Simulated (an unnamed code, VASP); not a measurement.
**One calculation of V, two programs**

```
V
1.0
    -1.51435    1.51435    1.51435
     1.51435   -1.51435    1.51435
     1.51435    1.51435   -1.51435
V
1
Direct
  0.00000 0.00000 0.00000
```

Alike in both runs: task relaxation of cell and atoms; functional PBE; k mesh 12 × 12 × 12; occupations fermi-dirac, width 0.05 eV; collinear spin.

|  | VASP | unnamed code |
| --- | --- | --- |
| version | VASP 6.6.1 | unnamed code |
| potentials or method | VASP PAW PBE potentials, release 64 (V_sv) | unnamed-code PAW |
| plane-wave cutoff (eV) | 600 | 420 |
| valence electrons in the cell | 13 | 13 |

VASP gave:

| Property | Result |
| --- | --- |
| gap on the k mesh at the Fermi level, each at its own relaxed structure (eV) | none |
| net moment per atom (μB) | 0.00 |
| relaxed volume (Å³/atom) | 13.47 |
| relaxed length of the cell vector where the two differ most in proportion (Å) | 2.596 |

Problem. Estimate the unnamed code's values.

Solution. gap on the k mesh at the Fermi level, each at its own relaxed structure (eV): none; net moment per atom (μB): 0.00; relaxed volume (Å³/atom): 13.46; relaxed length of the cell vector where the two differ most in proportion (Å): 2.596.

A gap of «none» marks a metal or a gap that the smearing closes.

Noted on the unnamed code's run: the plane-wave basis is chosen anew once the cell has moved, so the energies of steps on either side of that aren't comparable.

Run times:

- unnamed code: 9.2 s of wall time on 2 threads of an Arm Neoverse N1, started by `dft run input.yaml --threads 2 --pin off --max-ram 5120MiB --backend cpu --events-out ev --progress --plain --runs-dir out`.

Each time is that of a single run on a host shared with other jobs, which can slow it. The unnamed code's time covers its whole relaxation, of 4 steps. The unnamed code was a development build. These times show the scale of the cost.
